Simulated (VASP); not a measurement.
Write the native input for VASP 6.6.1 that does the following.

| Quantity | Value |
| --- | --- |
| Task | single point |
| Functional | HSE06 |
| Potentials or basis | VASP PAW PBE potentials, release 64 (Li_sv, Br) |
| Cutoff | 650 eV |
| k mesh | 6 × 6 × 6 |
| Occupations | gaussian, width 0.01 eV |
| Spin | no spin polarisation |
| Dipole correction | no |
| Grid for exact exchange (PRECFOCK) | Normal |
| Further INCAR settings | ALGO = Normal; EDIFF = 1e-06; NBANDS = 12 |
| Share of exact exchange | 0.25 |
| Screening parameter | 0.2079 1/Å |

The system is LiBr.

```xyz
2
Lattice="0.0342 2.7396 2.7396 2.7396 0.0342 2.7396 2.7738 2.7738 0.0000" Properties=species:S:1:pos:R:3 pbc="T T T"
Li    0.0000    0.0000    0.0000
Br    2.7738    2.7738    2.7396
```

This cell differs from its parent crystal: shear xy strain +2.5%.

These files were run (other wordings do the same):

POSCAR

```
LiBr
1.0
    0.0342445631      2.7395650468      2.7395650468
    2.7395650468      0.0342445631      2.7395650468
    2.7738096098      2.7738096098     -0.0000000001
Li Br
1 1
Direct
    0.0000000000      0.0000000000      0.0000000000
    0.5000000000      0.5000000000      0.5000000000
```

INCAR.step1

```
SYSTEM = LiBr
PREC = Accurate ; ENCUT = 650
EDIFF = 1E-5 ; ISMEAR = 0
SIGMA = 0.01 ; LREAL = .FALSE.
LASPH = .TRUE. ; NELM = 120
ALGO = Normal ; ISIF = 2
LWAVE = .TRUE. ; GGA = PE
NBANDS = 12 ; GGA_COMPAT = .FALSE.
```

INCAR.step2

```
SYSTEM = LiBr
PREC = Accurate ; ENCUT = 650
EDIFF = 1E-6 ; ISMEAR = 0
SIGMA = 0.01 ; LREAL = .FALSE.
LASPH = .TRUE. ; NELM = 120
ALGO = Normal ; ISIF = 2
LWAVE = .FALSE. ; LCHARG = .TRUE.
GGA = PE ; LHFCALC = .TRUE.
HFSCREEN = 0.2079 ; PRECFOCK = Normal
LELF = .TRUE. ; LVHAR = .TRUE.
ISTART = 1 ; NBANDS = 12
GGA_COMPAT = .FALSE.
```

KPOINTS

```
regular mesh
0
G
  6 6 6
  0 0 0
```

Potentials or basis: VASP PAW PBE potentials, release 64 (Li_sv, Br).

Command:

```console
$ cat potpaw_PBE.64/Li_sv/POTCAR potpaw_PBE.64/Br/POTCAR > POTCAR
$ cp INCAR.step1 INCAR
$ mpirun -np 1 vasp_std > vasp.out
$ cp INCAR.step2 INCAR
$ mpirun -np 1 vasp_std > vasp.out
```

It gave:

```yaml
Pressure: -0.2 GPa
Band_gap_on_the_k_mesh: 6.12 eV
```

Caveat: the cell differs from its parent crystal (shear xy strain +2.5%); the PAW data sets were made with another functional, which shifts forces and pressure a little.

Run time: 100 min on 1 thread of Oxide Virtual Turin-like Processor (shared host), peak memory 0.3 GiB.
